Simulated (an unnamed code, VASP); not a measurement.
AgPAu3 in VASP and in the unnamed code

```
Ag P Au
1.0
     4.72542    0.00000    0.00000
     0.00000    4.72542    0.00000
     0.00000    0.00000    4.72542
Ag P Au
1 1 3
Direct
  0.00000 0.00000 0.00000
  0.50000 0.50000 0.50000
  0.00000 0.50000 0.50000
  0.50000 0.00000 0.50000
  0.50000 0.50000 0.00000
```

Change from the starting cell: species swapped into the Mn3SnN type (Pm-3m, No. 221).

Alike in both runs: functional PBE; k mesh 8 × 8 × 8; occupations gaussian, width 0.1 eV; no spin polarisation.

The unnamed code relaxed the structure, and its values are those at the end. VASP's run is a single point on that final structure, the one shown.

```csv
,VASP,unnamed code
version,VASP 6.6.1,unnamed code
potentials or method,"VASP PAW PBE potentials, release 64 (Ag, P, Au)","scalar-relativistic, plane waves, PAW"
plane-wave cutoff (eV),520,420
valence electrons in the cell,49,81
```

The unnamed code gave:

| Quantity | Value |
| --- | --- |
| gap on the k mesh at the Fermi level (eV) | none |
| pressure (GPa) | 0.0 |

**Question.** What did VASP give for the same quantities?

**Answer.** gap on the k mesh at the Fermi level (eV): none; pressure (GPa): -0.1.

A gap of «none» marks a metal or a gap that the smearing closes. VASP's potentials hold 49 valence electrons a cell and the unnamed code's 81, so a difference there can come from the potentials and not from the codes.

Neither program's run includes spin-orbit coupling.

Cost of the runs:

- unnamed code: 26 s of wall time on 1 thread of an Arm Neoverse V2, started by `dft run input.yaml --threads 1 --pin off --max-ram 2048MiB --backend cpu --events-out ev --progress --plain --runs-dir out`.

Each run was timed once on a shared host, so it is rough. The unnamed code's time covers its whole relaxation, of 3 steps. The unnamed code was a development build.
